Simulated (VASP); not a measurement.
# FeO (P1) in VASP: single point with PBE+U

Aim: the single point of FeO with PBE+U.

All numbers are computed with VASP 6.6.1; they aren't measurements. Logs are shortened: lines on timing, memory, paths and dates and some standing lists are left out, and cuts for length are marked.

**1. The cell of the first run**

The typed cell holds 4 atoms: a = 5.303 Å, b = 5.303 Å, c = 5.303 Å, α = 33.56°, β = 33.56°, γ = 33.56°.

**2. Single point, PBE+U, collinear spin, antiferromagnetic start**

File INCAR:

```
PREC = Accurate ; ENCUT = 600
EDIFF = 1E-6 ; ISMEAR = -1
SIGMA = 0.1 ; LREAL = False
LASPH = True ; NELM = 200
ALGO = Normal ; ISIF = 2
LWAVE = False ; LCHARG = False
ISPIN = 2 ; MAGMOM = 3.7 -3.7 0 0
LORBIT = 11 ; LMAXMIX = 4
LDAU = True ; LDAUTYPE = 2
LDAUL = 2 -1 ; LDAUU = 4.6 0
LDAUJ = 0 0 ; LDAUPRINT = 1
GGA = PE ; NBANDS = 26
GGA_COMPAT = False
```

File KPOINTS:

```
Automatic mesh
0
Gamma
  3 3 3
```

File POSCAR:

```
FeO
1.0
    4.3300000000      2.1650000000      2.1650000000
    2.1650000000      4.3300000000      2.1650000000
    2.1650000000      2.1650000000      4.3300000000
Fe O
2 2
Direct
    0.0000000000      0.0000000000      0.0000000000
    0.5000000000      0.5000000000      0.5000000000
    0.2270000000      0.2675000000      0.2385000000
    0.7500000000      0.7500000000      0.7500000000
```

Potentials or basis: VASP PAW PBE potentials, release 64 (Fe, O).

Command:

```sh
cat potpaw_PBE.64/Fe/POTCAR potpaw_PBE.64/O/POTCAR > POTCAR
mpirun -np 1 vasp_std > vasp.out
```

OUTCAR:

```text
PREC = Accurate
   ENCUT = 600
   EDIFF = 1E-6
   ISMEAR = -1
   LREAL = False
   LASPH = True
   NELM = 200
   ISIF = 2
   ISPIN = 2
   LORBIT = 11
   GGA = PE

 ion  position               nearest neighbor table
   1  0.000  0.000  0.000-   4 2.17   4 2.17   4 2.17   3 2.17   3 2.23   3 2.25   2 3.06   2 3.06
                             2 3.06   2 3.06   2 3.06   2 3.06
   2  0.500  0.500  0.500-   3 2.08   3 2.11   4 2.17   4 2.17   4 2.17   3 2.17   1 3.06   1 3.06
                             1 3.06   1 3.06   1 3.06   1 3.06
   3  0.227  0.267  0.239-   2 2.08   2 2.11   1 2.17   2 2.17   1 2.23   1 2.25
   4  0.750  0.750  0.750-   2 2.17   2 2.17   2 2.17   1 2.17   1 2.17   1 2.17

  LATTYP: Found a trigonal (rhomboedric) cell.
 ALAT       =     5.3031452931
 COS(alpha) =     0.8333333333

  Lattice vectors:

 A1 = (   4.3300000000,   2.1650000000,   2.1650000000)
 A2 = (   2.1650000000,   4.3300000000,   2.1650000000)
 A3 = (   2.1650000000,   2.1650000000,   4.3300000000)

Analysis of symmetry for initial positions (statically):
=====================================================================
 Subroutine PRICEL returns:
 Original cell was already a primitive cell.

 Routine SETGRP: Setting up the symmetry group for a
 trigonal (rhombohedral) supercell.

 Subroutine GETGRP returns: Found  1 space group operations
 (whereof  1 operations were pure point group operations)
 out of a pool of 12 trial point group operations.

The static configuration has the point symmetry C_1 .

Analysis of symmetry for dynamics (positions and initial velocities):
=====================================================================
 Subroutine PRICEL returns:
 Original cell was already a primitive cell.

 Routine SETGRP: Setting up the symmetry group for a
 trigonal (rhombohedral) supercell.

 Subroutine GETGRP returns: Found  1 space group operations
 (whereof  1 operations were pure point group operations)
 out of a pool of 12 trial point group operations.

The dynamic configuration has the point symmetry C_1 .

Analysis of structural, dynamic, and magnetic symmetry:
=====================================================================
 Subroutine PRICEL returns:
 Original cell was already a primitive cell.

 Routine SETGRP: Setting up the symmetry group for a
 trigonal (rhombohedral) supercell.

 Subroutine GETGRP returns: Found  1 space group operations
 (whereof  1 operations were pure point group operations)
 out of a pool of 12 trial point group operations.

The overall configuration has the point symmetry C_1 .

 Subroutine INISYM returns: Found  1 space group operations
 (whereof  1 operations are pure point group operations),
 and found     1 'primitive' translations

----------------------------------------------------------------------------------------

                                     Primitive cell

  volume of cell :      40.5914

  direct lattice vectors                    reciprocal lattice vectors
     4.330000000  2.165000000  2.165000000     0.346420323 -0.115473441 -0.115473441
     2.165000000  4.330000000  2.165000000    -0.115473441  0.346420323 -0.115473441
     2.165000000  2.165000000  4.330000000    -0.115473441 -0.115473441  0.346420323

  length of vectors
[... 143 lines left out ...]
  o =  0.1016  v =  0.0000  0.0000  0.0000  0.0000  0.0000 -0.0455  0.0524  0.6595  0.1012  0.7417      0.0000  0.0000  0.0000  0.0000  0.0000  0.0000  0.0000  0.0000  0.0000  0.0000
  o =  0.4873  v =  0.0000  0.0000  0.0000  0.0000  0.0000  0.6803 -0.0002  0.0750 -0.7253  0.0741      0.0000  0.0000  0.0000  0.0000  0.0000  0.0000  0.0000  0.0000  0.0000  0.0000
  o =  0.5360  v =  0.0000  0.0000  0.0000  0.0000  0.0000 -0.3547 -0.8398 -0.1408 -0.3259  0.2072      0.0000  0.0000  0.0000  0.0000  0.0000  0.0000  0.0000  0.0000  0.0000  0.0000
  o =  0.9663  v =  0.5641 -0.0319  0.0384 -0.8234  0.0353  0.0000  0.0000  0.0000  0.0000  0.0000      0.0000  0.0000  0.0000  0.0000  0.0000  0.0000  0.0000  0.0000  0.0000  0.0000
  o =  0.9677  v = -0.1390 -0.9880  0.0007 -0.0583 -0.0331  0.0000  0.0000  0.0000  0.0000  0.0000      0.0000  0.0000  0.0000  0.0000  0.0000  0.0000  0.0000  0.0000  0.0000  0.0000
  o =  0.9685  v = -0.8130  0.1472 -0.0158 -0.5629  0.0118  0.0000  0.0000  0.0000  0.0000  0.0000      0.0000  0.0000  0.0000  0.0000  0.0000  0.0000  0.0000  0.0000  0.0000  0.0000
  o =  1.0059  v =  0.0186 -0.0234 -0.7998  0.0020  0.5995  0.0000  0.0000  0.0000  0.0000  0.0000      0.0000  0.0000  0.0000  0.0000  0.0000  0.0000  0.0000  0.0000  0.0000  0.0000
  o =  1.0091  v = -0.0326 -0.0241  0.5989  0.0408  0.7988  0.0000  0.0000  0.0000  0.0000  0.0000      0.0000  0.0000  0.0000  0.0000  0.0000  0.0000  0.0000  0.0000  0.0000  0.0000

atom =   2  type =  1  l = 2

 onsite density matrix

spin component  1

  0.2826 -0.1263 -0.0898 -0.1109 -0.0071
 -0.1263  0.2847  0.0383 -0.1158 -0.0764
 -0.0898  0.0383  0.1593  0.0520  0.0023
 -0.1109 -0.1158  0.0520  0.2781  0.0860
 -0.0071 -0.0764  0.0023  0.0860  0.1607

spin component  2

  0.9710 -0.0002  0.0002  0.0008  0.0006
 -0.0002  0.9711  0.0006 -0.0001  0.0002
  0.0002  0.0006  1.0185 -0.0003 -0.0023
  0.0008 -0.0001 -0.0003  0.9720 -0.0007
  0.0006  0.0002 -0.0023 -0.0007  1.0170

 occupancies and eigenvectors

  o =  0.0464  v = -0.5794 -0.5829 -0.0008 -0.5697  0.0030  0.0000  0.0000  0.0000  0.0000  0.0000      0.0000  0.0000  0.0000  0.0000  0.0000  0.0000  0.0000  0.0000  0.0000  0.0000
  o =  0.1088  v = -0.2054 -0.1158 -0.5792  0.3244 -0.7097  0.0000  0.0000  0.0000  0.0000  0.0000      0.0000  0.0000  0.0000  0.0000  0.0000  0.0000  0.0000  0.0000  0.0000  0.0000
  o =  0.1213  v = -0.2102  0.2559 -0.7307 -0.0439  0.5954  0.0000  0.0000  0.0000  0.0000  0.0000      0.0000  0.0000  0.0000  0.0000  0.0000  0.0000  0.0000  0.0000  0.0000  0.0000
  o =  0.4421  v =  0.4962  0.2254 -0.2648 -0.7364 -0.3009  0.0000  0.0000  0.0000  0.0000  0.0000      0.0000  0.0000  0.0000  0.0000  0.0000  0.0000  0.0000  0.0000  0.0000  0.0000
  o =  0.4468  v = -0.5760  0.7284  0.2459 -0.1610 -0.2266  0.0000  0.0000  0.0000  0.0000  0.0000      0.0000  0.0000  0.0000  0.0000  0.0000  0.0000  0.0000  0.0000  0.0000  0.0000
  o =  0.9705  v =  0.0000  0.0000  0.0000  0.0000  0.0000 -0.8606 -0.2263  0.0098  0.4556  0.0206      0.0000  0.0000  0.0000  0.0000  0.0000  0.0000  0.0000  0.0000  0.0000  0.0000
  o =  0.9711  v =  0.0000  0.0000  0.0000  0.0000  0.0000  0.1498 -0.9686  0.0100 -0.1984 -0.0001      0.0000  0.0000  0.0000  0.0000  0.0000  0.0000  0.0000  0.0000  0.0000  0.0000
  o =  0.9724  v =  0.0000  0.0000  0.0000  0.0000  0.0000  0.4864 -0.1024  0.0053  0.8676  0.0082      0.0000  0.0000  0.0000  0.0000  0.0000  0.0000  0.0000  0.0000  0.0000  0.0000
  o =  1.0154  v =  0.0000  0.0000  0.0000  0.0000  0.0000 -0.0136 -0.0118 -0.5954  0.0174 -0.8031      0.0000  0.0000  0.0000  0.0000  0.0000  0.0000  0.0000  0.0000  0.0000  0.0000
  o =  1.0202  v =  0.0000  0.0000  0.0000  0.0000  0.0000  0.0047 -0.0068 -0.8033 -0.0041  0.5955      0.0000  0.0000  0.0000  0.0000  0.0000  0.0000  0.0000  0.0000  0.0000  0.0000

 number of electron      28.0000000 magnetization      -0.1866971

 Free energy of the ion-electron system (eV)
  ---------------------------------------------------
  ext. energy  EPLUGINS =         0.00000000
  ---------------------------------------------------
  free energy    TOTEN  =       -25.53334018 eV

  energy without entropy =      -25.44709554  energy(sigma->0) =      -25.49021786

 E-fermi :   6.1834     XC(G=0): -12.0355

 val. band max:        6.1761182884   @ k =   0.0000  -0.3333   0.3333
 cond. band min:       6.1954906730   @ k =  -0.3333   0.3333   0.0000
 fundamental gap:      0.0193723846
 Fermi energy:         6.1833812234

 spin component 1

 k-point     1 :       0.0000    0.0000    0.0000
  band No.  band energies     occupation
      1     -14.1632      1.00000
      2     -12.9945      1.00000
      3      -2.3010      1.00000
      4      -0.9144      1.00000
      5      -0.8731      1.00000
      6       0.4010      1.00000
[... 395 lines left out ...]
     25      19.5716      0.00000
     26      21.0405      0.00000
 Fermi energy:         6.1833812234

 spin component 2

 k-point     1 :       0.0000    0.0000    0.0000
  band No.  band energies     occupation
      1     -14.2175      1.00000
      2     -13.0472      1.00000
      3      -2.6383      1.00000
      4      -1.4601      1.00000
      5      -1.3818      1.00000
      6       0.4085      1.00000
[... 395 lines left out ...]
     25      19.9176      0.00000
     26      20.9517      0.00000

------------------------ aborting loop because EDIFF is reached ----------------------------------------

  FORCE on cell =-STRESS in cart. coord.  units (eV):
  Direction    XX          YY          ZZ          XY          YZ          ZX
  --------------------------------------------------------------------------------------
  -------------------------------------------------------------------------------------
  Total        0.1324288      0.0027551      0.1761491      0.4327317      0.3986158      0.4806947
  in kB        5.2270822      0.1087461      6.9527595     17.0803033     15.7337205     18.9734444
  external PRESSURE =       4.0961959 kB  Pullay stress =       0.0000000 kB

 VOLUME and BASIS-vectors are now :
 -----------------------------------------------------------------------------
  energy-cutoff  :      600.00
  volume of cell :       40.59
      direct lattice vectors                 reciprocal lattice vectors
     4.330000000  2.165000000  2.165000000     0.346420323 -0.115473441 -0.115473441
     2.165000000  4.330000000  2.165000000    -0.115473441  0.346420323 -0.115473441
     2.165000000  2.165000000  4.330000000    -0.115473441 -0.115473441  0.346420323

 POSITION                                       TOTAL-FORCE (eV/Angst)
 -----------------------------------------------------------------------------------
      0.00000      0.00000      0.00000        -0.150617     -0.010556     -0.152302
      4.33000      4.33000      4.33000        -0.330325     -0.027985     -0.221987
      2.07840      2.16608      2.10330         0.469754      0.014617      0.324900
      6.49500      6.49500      6.49500         0.011189      0.023924      0.049389
 -----------------------------------------------------------------------------------
    total drift:                                0.000054      0.000062      0.000079

  FREE ENERGIE OF THE ION-ELECTRON SYSTEM (eV)
  ---------------------------------------------------
  free  energy   TOTEN  =       -25.5333401838 eV

  energy  without entropy=      -25.4470955375  energy(sigma->0) =      -25.49021786

 total charge

# of ion       s       p       d       tot
------------------------------------------
    1        0.273   0.332   6.150   6.756
    2        0.299   0.379   6.091   6.769
    3        1.550   3.458   0.000   5.008
    4        1.550   3.454   0.000   5.004
--------------------------------------------------
tot          3.672   7.623  12.242  23.537

 magnetization (x)

# of ion       s       p       d       tot
------------------------------------------
    1        0.011   0.009   3.656   3.677
    2       -0.011  -0.011  -3.779  -3.801
    3       -0.001  -0.037   0.000  -0.038
    4       -0.000  -0.020   0.000  -0.020
--------------------------------------------------
tot         -0.002  -0.059  -0.122  -0.183
```

Run time: 4.5 min. Hardware: 1 thread of Intel Xeon (Emerald Rapids), shared host; peak memory 0.33 GiB.

Results:

- Free energy: -25.5333 eV
- Pressure: 0.4 GPa
- Largest force: 0.571 eV/Å
- Net moment: -0.19 μB per cell
- Site moments: Fe +3.68, -3.80; O -0.04, -0.02 μB
- Valence electrons inside the program's atomic spheres: Fe 6.76, 6.77; O 5.01, 5.00

Forces on the atoms (eV/Å):
```
Fe  -0.151 -0.011 -0.152
Fe  -0.330 -0.028 -0.222
O    0.470  0.015  0.325
O    0.011  0.024  0.049
```

Stress tensor (GPa, compression positive):
```
0.52 1.71 1.90
1.71 0.01 1.57
1.90 1.57 0.70
```

Eigenvalues of the final occupation matrices:
```tsv
site	spin	trace	eigenvalues
site 1 d	1	4.92	0.97 0.97 0.97 1.01 1.01
site 1 d	2	1.26	0.04 0.09 0.10 0.49 0.54
site 2 d	1	1.17	0.05 0.11 0.12 0.44 0.45
site 2 d	2	4.95	0.97 0.97 0.97 1.02 1.02
```

Caveat: the k points lie up to 0.80 Å⁻¹ apart, too coarse for converged energies, forces and pressures.
